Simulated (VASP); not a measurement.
# FeO (R-3m) in VASP: a series of runs, part 2 of 2

VASP 6.6.1.

## Step 4: Single point, PBE

INCAR reads:

```
PREC     = Accurate       # precision mode
ENCUT    = 600            # plane-wave cutoff, eV
EDIFF    = 1E-6           # SCF threshold, eV
ISMEAR   = -1             # smearing method
SIGMA    = 0.05           # smearing width, eV
LREAL    = F              # projectors in reciprocal space
LASPH    = T              # aspherical terms in the spheres
NELM     = 120            # most SCF steps
ALGO     = Normal         # electronic algorithm
ISIF     = 2              # what is computed and relaxed
LWAVE    = F              # write WAVECAR
LCHARG   = F              # write CHGCAR
GGA      = PE             # functional
NBANDS   = 18             # bands
GGA_COMPAT= F
```

KPOINTS reads:

```
Automatic mesh
0
Gamma
  11 11 11
```

POSCAR reads:

```
FeO
1.0
    1.5176821100      0.8762341800      2.5157945800
   -1.5176821100      0.8762341800      2.5157945800
    0.0000000000     -1.7524683500      2.5157945800
Fe O
1 1
Direct
    0.0000000000      0.0000000000      0.0000000000
    0.5000000000      0.5000000000      0.5000000000
```

Potentials or basis: VASP PAW PBE potentials, release 64 (Fe_sv, O).

Launch:

```sh
> cat potpaw_PBE.64/Fe_sv/POTCAR potpaw_PBE.64/O/POTCAR > POTCAR
> mpirun -np 1 vasp_std > vasp.out
```

OUTCAR:

```text
PREC = Accurate
   ENCUT = 600
   EDIFF = 1E-6
   ISMEAR = -1
   LREAL = F
   LASPH = T
   NELM = 120
   ISIF = 2
   GGA = PE

 ion  position               nearest neighbor table
   1  0.000  0.000  0.000-   2 2.16   2 2.16   2 2.16   2 2.16   2 2.16   2 2.16
   2  0.500  0.500  0.500-   1 2.16   1 2.16   1 2.16   1 2.16   1 2.16   1 2.16

  LATTYP: Found a trigonal (rhomboedric) cell.
 ALAT       =     3.0660019070
 COS(alpha) =     0.5099427872

  Lattice vectors:

 A1 = (   1.5176821100,   0.8762341800,   2.5157945800)
 A2 = (  -1.5176821100,   0.8762341800,   2.5157945800)
 A3 = (   0.0000000000,  -1.7524683500,   2.5157945800)

Analysis of symmetry for initial positions (statically):
=====================================================================
 Subroutine PRICEL returns:
 Original cell was already a primitive cell.

 Routine SETGRP: Setting up the symmetry group for a
 trigonal (rhombohedral) supercell.

 Subroutine GETGRP returns: Found 12 space group operations
 (whereof 12 operations were pure point group operations)
 out of a pool of 12 trial point group operations.

The static configuration has the point symmetry D_3d.
[... 5 lines left out ...]

 Routine SETGRP: Setting up the symmetry group for a
 trigonal (rhombohedral) supercell.

 Subroutine GETGRP returns: Found 12 space group operations
 (whereof 12 operations were pure point group operations)
 out of a pool of 12 trial point group operations.

The dynamic configuration has the point symmetry D_3d.
[... 7 lines left out ...]
                                     Primitive cell

  volume of cell :      20.0737

  direct lattice vectors                    reciprocal lattice vectors
     1.517682110  0.876234180  2.515794580     0.329449755  0.190207905  0.132496244
    -1.517682110  0.876234180  2.515794580    -0.329449755  0.190207905  0.132496244
     0.000000000 -1.752468350  2.515794580     0.000000000 -0.380415809  0.132496245

  length of vectors
     3.066001907  3.066001907  3.066001906     0.402829298  0.402829298  0.402829297

  position of ions in fractional coordinates (direct lattice)
     0.000000000  0.000000000  0.000000000
     0.500000000  0.500000000  0.500000000

  ion indices of the primitive-cell ions
   primitive index   ion index
                 1           1
                 2           2

----------------------------------------------------------------------------------------

 KPOINTS: Automatic mesh

Automatic generation of k-mesh.
 Grid dimensions read from file:
 generate k-points for:   11   11   11

 Generating k-lattice:

  Cartesian coordinates                     Fractional coordinates (reciprocal lattice)
     0.029949978  0.017291628  0.012045113     0.090909091  0.000000000 -0.000000000
    -0.029949978  0.017291628  0.012045113     0.000000000  0.090909091 -0.000000000
     0.000000000 -0.034583255  0.012045113     0.000000000  0.000000000  0.090909091

  Length of vectors
     0.036620845  0.036620845  0.036620845

  Shift w.r.t. Gamma in fractional coordinates (k-lattice)
     0.000000000  0.000000000  0.000000000

 Subroutine IBZKPT returns following result:
 ===========================================

 Found    146 irreducible k-points:

 Following reciprocal coordinates:
            Coordinates               Weight
  0.000000  0.000000  0.000000      1.000000
  0.090909 -0.000000 -0.000000      6.000000
  0.181818  0.000000 -0.000000      6.000000
  0.272727 -0.000000  0.000000      6.000000
  0.363636 -0.000000  0.000000      6.000000
  0.454545  0.000000  0.000000      6.000000
[... 16 lines left out ...]
 -0.272727  0.181818  0.000000     12.000000
 -0.181818  0.181818  0.000000      6.000000
 [... further k-points ...]
   k-points           NKPTS =    146   k-points in BZ     NKDIM =    146   number of bands    NBANDS=     18
   number of dos      NEDOS =    301   number of ions     NIONS =      2
   total plane-waves  NPLWV =  13824
   dimension x,y,z NGX =    24 NGY =   24 NGZ =   24
   dimension x,y,z NGXF=    48 NGYF=   48 NGZF=   48
   ions per type =               1   1
   NGX,Y,Z   is equivalent  to a cutoff of  13.01, 13.01, 13.01 a.u.
   NGXF,Y,Z  is equivalent  to a cutoff of  26.03, 26.03, 26.03 a.u.
 SYSTEM =  unknown system
   PREC   = accura    normal or accurate (medium, high low for compatibility)
   ISTART =      0    job   : 0-new  1-cont  2-samecut
   ICHARG =      2    charge: 1-file 2-atom 10-const
   ISPIN  =      1    spin polarized calculation?
   LNONCOLLINEAR =      F non collinear calculations
   LSORBIT =      F    spin-orbit coupling
   LASPH  =      T    aspherical Exc in radial PAW
   ENCUT  =  600.0 eV  44.10 Ry    6.64 a.u.   6.12  6.12  6.12*2*pi/ulx,y,z
   NELM   =    120;   NELMIN=  2; NELMDL= -5     # of ELM steps
   EDIFF  = 0.1E-05   stopping-criterion for ELM
   LREAL  =      F    real-space projection
   EDIFFG = 0.1E-04   stopping-criterion for IOM
   NSW    =      0    number of steps for IOM
   IBRION =     -1    ionic relax: 0-MD 1-quasi-New 2-CG
   NFREE  =      0    steps in history (QN), initial steepest desc. (CG)
   ISIF   =      2    stress and relaxation
   ISYM   =      2    0-nonsym 1-usesym 2-fastsym
   POTIM  = 0.5000    time-step for ionic-motion
   TEBEG  =    0.0;   TEEND  =   0.0 temperature during run
   PSTRESS=    0.0 pullay stress
   NELECT =      22.0000    total number of electrons
   NUPDOWN=      -1.0000    fix difference up-down
   EMIN   =  10.00;   EMAX   =-10.00  energy-range for DOS
   EFERMI =   0.00;   METHOD = LEGACY
   ISMEAR =    -1;   SIGMA  =   0.05  broadening in eV -4-tet -1-fermi 0-gaus
   EFERMI_NEDOS =   21; number of points for ismear=-14 and -15
   IALGO  =     38    algorithm
   IMIX   =      4    mixing-type and parameters
     AMIX     =   0.40;   BMIX     =  1.00
     AMIX_MAG =   1.60;   BMIX_MAG =  1.00
  volume/ion in A,a.u.               =      10.04        67.73
  Fermi-wavevector in a.u.,A,eV,Ry     =   1.687874  3.189619 38.761872  2.848917
  Thomas-Fermi vector in A             =   2.770281
   LORBIT       =      0    0 simple, 1 ext, 2 COOP (PROOUT), +10 PAW based schemes
   GGA     = PE    functional components
   LHFCALC =     F    Hartree Fock is set to
   AEXX    =    0.0000 exact exchange contribution
   IVDW    =     0    specifies the selected vdW correction
   LEPSILON=     F    determine dielectric tensor
   LRPA    =     F    only Hartree local field effects (RPA)
 non-spin polarized calculation
  energy-cutoff  :      600.00
  volume of cell :       20.07
 maximum number of plane-waves:       680
   NGX = 13   NGY = 13   NGZ = 13

 number of electron      22.0000018 magnetization

 Free energy of the ion-electron system (eV)
  ---------------------------------------------------
  ext. energy  EPLUGINS =         0.00000000
  ---------------------------------------------------
  free energy    TOTEN  =       -13.62409327 eV

  energy without entropy =      -13.56326377  energy(sigma->0) =      -13.59367852

 E-fermi :   9.0744     XC(G=0): -12.5413

 val. band max:        9.0742189637   @ k =  -0.2727   0.3636   0.2727
 cond. band min:       9.0768047134   @ k =  -0.4545   0.4545   0.0000
 fundamental gap:      0.0025857496
 Fermi energy:         9.0743893564

 k-point     1 :       0.0000    0.0000    0.0000
  band No.  band energies     occupation
      1     -77.7194      2.00000
      2     -43.8026      2.00000
      3     -43.7871      2.00000
      4     -43.7871      2.00000
      5     -11.3975      2.00000
      6       5.3534      2.00000
[... 10 lines left out ...]
     17      27.3439      0.00000
     18      27.3439      0.00000

 k-point     2 :       0.0909   -0.0000   -0.0000
  band No.  band energies     occupation
      1     -77.7189      2.00000
      2     -43.8036      2.00000
      3     -43.7921      2.00000
      4     -43.7879      2.00000
      5     -11.3203      2.00000
      6       4.8628      2.00000
[... 10 lines left out ...]
     17      27.0768      0.00000
     18      27.6723      0.00000
[... 442 lines left out ...]
 k-point    24 :      -0.1818    0.1818    0.0000
  band No.  band energies     occupation
      1     -77.7154      2.00000
      2     -43.8210      2.00000
      3     -43.8105      2.00000
      4     -43.7968      2.00000
      5     -10.7327      2.00000
      6       2.5054      2.00000
[... 10 lines left out ...]
     17      25.1122      0.00000
     18      28.1970      0.00000

 [... further k-points ...]

------------------------ aborting loop because EDIFF is reached ----------------------------------------

  FORCE on cell =-STRESS in cart. coord.  units (eV):
  Direction    XX          YY          ZZ          XY          YZ          ZX
  --------------------------------------------------------------------------------------
  -------------------------------------------------------------------------------------
  Total       -3.5038880     -3.5038880     -3.4880391      0.0000000     -0.0000000      0.0000000
  in kB     -279.6619393   -279.6619405   -278.3969686      0.0000000     -0.0000004      0.0000000
  external PRESSURE =    -279.2402828 kB  Pullay stress =       0.0000000 kB

 VOLUME and BASIS-vectors are now :
 -----------------------------------------------------------------------------
  energy-cutoff  :      600.00
  volume of cell :       20.07
      direct lattice vectors                 reciprocal lattice vectors
     1.517682110  0.876234180  2.515794580     0.329449755  0.190207905  0.132496244
    -1.517682110  0.876234180  2.515794580    -0.329449755  0.190207905  0.132496244
     0.000000000 -1.752468350  2.515794580     0.000000000 -0.380415809  0.132496245

 POSITION                                       TOTAL-FORCE (eV/Angst)
 -----------------------------------------------------------------------------------
      0.00000      0.00000      0.00000         0.000000      0.000000     -0.000000
      0.00000      0.00000      3.77369        -0.000000     -0.000000      0.000000
 -----------------------------------------------------------------------------------
    total drift:                               -0.000000     -0.000000     -0.000000

  FREE ENERGIE OF THE ION-ELECTRON SYSTEM (eV)
  ---------------------------------------------------
  free  energy   TOTEN  =       -13.6240932732 eV

  energy  without entropy=      -13.5632637701  energy(sigma->0) =      -13.59367852
```

Run time: 49 s. Hardware: 1 thread of AMD EPYC 9R45 (Zen 5), shared host; peak memory 0.14 GiB.

What came out:

- Free energy: -13.6241 eV
- Pressure: -27.9 GPa
- Band gap on the k mesh: zero (band 11 reaches 9.10 eV, above the bottom of band 12 at 8.28 eV)

Stress tensor (GPa, compression positive):
```
-27.97   0.00   0.00
  0.00 -27.97   0.00
  0.00   0.00 -27.84
```

Levels at points of the mesh, in eV from the Fermi level:
| k point | band 8 | band 9 | band 10 | band 11 | band 12 | band 13 | band 14 | band 15 |
| --- | --- | --- | --- | --- | --- | --- | --- | --- |
| (0.00, 0.00, 0.00) | -3.63 | -1.33 | -1.25 | -1.25 | -0.79 | -0.79 | 0.94 | 16.03 |

Caveat: the run has no spin polarisation; semilocal functionals often make such compounds metallic where correlation or magnetic order opens a gap, which also shifts bond lengths.

## Step 5: Summary

```csv
potentials or basis,spin,fixed moment (μB),k mesh,cutoff (eV),second run,pressure (GPa),moment (μB)
"VASP PAW PBE potentials, release 64 (Fe, O)","collinear, ferromagnetic start",4.5,9 × 9 × 9,520,-,10.8,4.50
"VASP PAW PBE potentials, release 64 (Fe, O)","collinear, ferromagnetic start",6.0,9 × 9 × 9,520,-,54.3,6.00
"VASP PAW PBE potentials, release 64 (Fe_sv, O)",off,-,11 × 11 × 11,600,valence_matched,-27.9,-
```

Alike in all rows: task single point; level PBE; cell as given; smearing fermi-dirac 0.05 eV.

Caveats: the total moment is fixed, so each spin has its own Fermi level (some runs); a cell with one magnetic atom can't hold antiferromagnetic order, which such compounds often take (some runs); semilocal functionals often make such compounds metallic where correlation or magnetic order opens a gap, which also shifts bond lengths (some runs).

Absolute energies hang on the potentials; compare differences alone.
